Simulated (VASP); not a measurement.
A run of VASP 6.6.1 is set up as follows.

INCAR

```
PREC     = Accurate       # precision mode
ENCUT    = 690            # plane-wave cutoff, eV
EDIFF    = 1E-6           # SCF threshold, eV
ISMEAR   = 0              # smearing method
SIGMA    = 0.1            # smearing width, eV
LREAL    = False          # projectors in reciprocal space
LASPH    = True           # aspherical terms in the spheres
NELM     = 300            # most SCF steps
ALGO     = All            # electronic algorithm
ISIF     = 2              # what is computed and relaxed
LWAVE    = False          # write WAVECAR
LCHARG   = False          # write CHGCAR
GGA      = PE             # functional
NBANDS   = 28             # bands
GGA_COMPAT= False        
LMAXMIX  = 6              # l up to which the mixer works
ISEARCH  = 1            
KPAR     = 4
```

KPOINTS

```
Automatic mesh
0
Gamma
  6 6 4
```

File POSCAR:

```
TmHgCl
1.0
    3.6971947900      0.0000000000      0.0000000000
    0.0000000000      3.6971947900      0.0000000000
    0.0000000000      0.0000000000      5.1934477900
Tm Hg Cl
1 1 1
Direct
    0.5000000000      0.5000000000      0.5000000000
    0.0000000000      0.0000000000      0.0000000000
    0.5000000000      0.5000000000      0.0000000000
```

Potentials or basis: VASP PAW PBE potentials, release 64 (Tm, Hg, Cl).

Run with:

```bash
$ cat potpaw_PBE.64/Tm/POTCAR potpaw_PBE.64/Hg/POTCAR potpaw_PBE.64/Cl/POTCAR > POTCAR
$ mpirun -np 4 vasp_std > vasp.out
```

Problem. What does it give for the band gap on the k mesh?

Solution. Zero (bands 21 and 22 overlap by 0.05 eV).

Problem. Predict the pressure.

Solution. 13.5 GPa.

Stress tensor (GPa, compression positive):
```
19.35  0.00  0.00
 0.00 19.35  0.00
 0.00  0.00  1.74
```

Caveat: the stress differs along the axes, from 2 to 19 GPa; spin-orbit coupling is left out, which moves the levels of the heavy elements; the run has no spin polarisation; semilocal functionals describe open f shells poorly, which spoils levels, moments and volumes. With open d or f shells a metallic result of PBE can be an artefact of self-interaction; +U or a hybrid may open a gap.

Run time: the PBE single point behind this (3 atoms in its input) took 3 min of wall time on 4 MPI ranks of AMD EPYC 7R13 (Zen 3). The host was shared with other jobs, which can slow a run.
